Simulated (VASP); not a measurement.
Wanted: the native input for a VASP 6.6.1 run.

```yaml
Task: single point
Functional: LDA
Potentials_or_basis: VASP PAW LDA potentials, release 64 (B, N)
Cutoff: 600 eV
k_mesh: 12 × 12 × 4
Occupations: gaussian, width 0.01 eV
Spin: no spin polarisation
Dipole_correction: no
Further_INCAR_settings: ALGO = Normal; EDIFF = 1e-06; NBANDS = 16
```

The structure of BN lies in POSCAR:

```
BN
1.0
    2.4982400000      0.0000000000      0.0000000000
   -1.2491200000      2.1635390000      0.0000000000
    0.0000000000      0.0000000000      6.6357000000
B N
2 2
Direct
    0.3333333333      0.6666666667      0.2500000000
    0.6666666667      0.3333333333      0.7500000000
    0.3333333333      0.6666666667      0.7500000000
    0.6666666667      0.3333333333      0.2500000000
```

These files were run (other wordings do the same):

INCAR

```
ALGO = Normal
EDIFF = 1E-6
ENCUT = 600
GGA = CA
GGA_COMPAT = F
ISIF = 2
ISMEAR = 0
LASPH = T
LCHARG = F
LREAL = F
LWAVE = F
NBANDS = 16
NELM = 120
PREC = Accurate
SIGMA = 0.01
```

KPOINTS

```
k-points
0
Gamma
  12 12 4
```

Potentials or basis: VASP PAW LDA potentials, release 64 (B, N).

Run with:

```console
$ cat potpaw_LDA.64/B/POTCAR potpaw_LDA.64/N/POTCAR > POTCAR
$ mpirun -np 1 vasp_std > vasp.out
```

It gave:

| Item | Value |
| --- | --- |
| Pressure | -2.7 GPa |
| Band gap on the k mesh | 4.09 eV (least direct gap 4.51 eV) |

It took 24 s on 1 thread of Intel Xeon 8481C (shared host), peak memory 0.15 GiB.
